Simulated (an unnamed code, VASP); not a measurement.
# GaP: VASP beside the unnamed code

The input POSCAR:

```
GaP
1.0
    0.0000000000      2.7252500000      2.6571187500
    2.7252500000      0.0000000000      2.6571187500
    2.7252500000      2.7252500000      0.0000000000
Ga P
1 1
Direct
    0.0000000000      0.0000000000      0.0000000000
    0.7500000000      0.7500000000      0.7500000000
```

File INCAR.step1:

```
ALGO = Normal
EDIFF = 1E-4
ENCUT = 520
GGA = PE
ISMEAR = 0
LASPH = True
LCHARG = False
LREAL = False
LWAVE = True
NBANDS = 16
NELM = 100
PREC = Accurate
SIGMA = 0.05
```

Contents of INCAR.step2:

```
ALGO = Normal
EDIFF = 1E-6
ENCUT = 520
ISIF = 2
ISMEAR = 0
ISTART = 1
LASPH = True
LCHARG = False
LMIXTAU = True
LREAL = False
LWAVE = False
METAGGA = R2SCAN
NBANDS = 16
NELM = 100
PREC = Accurate
SIGMA = 0.05
```

File KPOINTS:

```
k-points
0
Gamma
  8 8 8
```

Input for the unnamed code:

```yaml
crystal:
  lattice:
    - [0.0, 2.72525, 2.65711875]
    - [2.72525, 0.0, 2.65711875]
    - [2.72525, 2.72525, 0.0]
  atoms:
    - { symbol: Ga, position: [0.0, 0.0, 0.0] }
    - { symbol: P, position: [0.75, 0.75, 0.75] }
basis:
  ecutwfc: 500
kpoints:
  mp_grid: { grid: [8, 8, 8] }
hamiltonian:
  xc: r2scan
scf:
  occupations: { method: gaussian, width: 0.05 }
output:
  forces: true
  stress: true
  eigenvalues: true
```

Change from the starting cell: strain +0.000 along x and y, -0.025 along z, atoms carried along.

Alike in both runs: task single point; functional r2SCAN; k mesh 8 × 8 × 8; occupations gaussian, width 0.05 eV; no spin polarisation.

|  | VASP | unnamed code |
| --- | --- | --- |
| version | VASP 6.6.1 | unnamed code |
| potentials or method | VASP PAW PBE potentials, release 64 (Ga_d, P) | scalar-relativistic, plane waves, PAW |
| plane-wave cutoff (eV) | 520 | 500 |
| valence electrons in the cell | 18 | 18 |

The unnamed code gave:

* gap on the k mesh at the Fermi level (eV): 1.59
* least direct gap on the mesh (eV): 2.49
* pressure (GPa): 2.4
* traceless stress, the component that is largest in VASP (GPa): 1.32

Task: Estimate VASP's values.

Result: gap on the k mesh at the Fermi level (eV): 1.60; least direct gap on the mesh (eV): 2.47; pressure (GPa): 2.3; traceless stress, the component that is largest in VASP (GPa): 1.33.

VASP's potentials were made for PBE, not for r2SCAN. With one functional, cell and mesh, what is left measures potentials, basis and numerics.

Run times:

|  | VASP | unnamed code |
| --- | --- | --- |
| wall time | not given | 4.2 s |
| run on | 1 core | 2 threads |
| processor | Intel Xeon Platinum 8488C (Sapphire Rapids) | Arm Neoverse V1 |
| launch command | `mpirun -np 1 vasp_std > vasp.out` | `dft run input.yaml --threads 2 --pin off --max-ram 5120MiB --backend cpu --events-out ev --progress --plain --runs-dir out` |

Each time is that of a single run on a host shared with other jobs, which can slow it. A time includes anything else that the run computed. The unnamed code was a development build.
